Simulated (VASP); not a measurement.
## ZrS2: single point with PBEsol

Crystal: ZrS2.

```xyz
3
Lattice="3.6282 -0.1693 0.0000 -1.9607 3.2268 0.0000 0.0000 0.0000 6.1021" Properties=species:S:1:pos:R:3 pbc="T T T"
Zr    0.0000    0.0000    0.0000
S    -0.0977    2.0948    1.5061
S     1.7653    0.9627    4.5961
```

This cell differs from its parent crystal: engineering shear strain xy -0.0933, normal strain along z +0.0367.

- Program: VASP 6.6.1
- Task: single point
- Functional: PBEsol
- Potentials or basis: VASP PAW PBE potentials, release 64 (Zr_sv, S)
- Cutoff: 500 eV
- k mesh: 9 × 9 × 6
- Occupations: gaussian, width 0.05 eV
- Spin: no spin polarisation

```
Pressure               : -2.3 GPa
Largest force          : 0.556 eV/Å
Band gap on the k mesh : 0.36 eV (least direct gap 1.00 eV)
```

Forces on the atoms (eV/Å):
```
Zr   0.000  0.000  0.000
S   -0.260 -0.048 -0.489
S    0.260  0.048  0.489
```

Stress tensor (GPa, compression positive):
```
-1.66  5.36 -1.85
 5.36 -1.22 -0.36
-1.85 -0.36 -3.89
```

Levels at points of the mesh, in eV from the valence-band top:
```csv
k point,band 8,band 9,band 10,band 11,band 12,band 13,band 14,band 15,band 16,band 17
"(0.00, 0.00, 0.00)",-3.06,-2.54,-0.47,-0.40,0.00,1.00,1.59,1.86,4.26,4.70
"(0.00, 0.00, 0.50)",-3.02,-2.51,-2.10,-0.59,-0.11,1.00,1.62,2.24,4.61,5.03
```

Wall time 7.4 min on 1 thread of Oxide Virtual Turin-like Processor, with other jobs on the host, peak memory 0.36 GiB.

Caveat: the cell differs from its parent crystal (engineering shear strain xy -0.0933, normal strain along z +0.0367); semilocal functionals underestimate gaps, and a narrow one can read as zero; the PAW data sets were made with another functional, which shifts forces and pressure a little. A k mesh can miss the band edges.
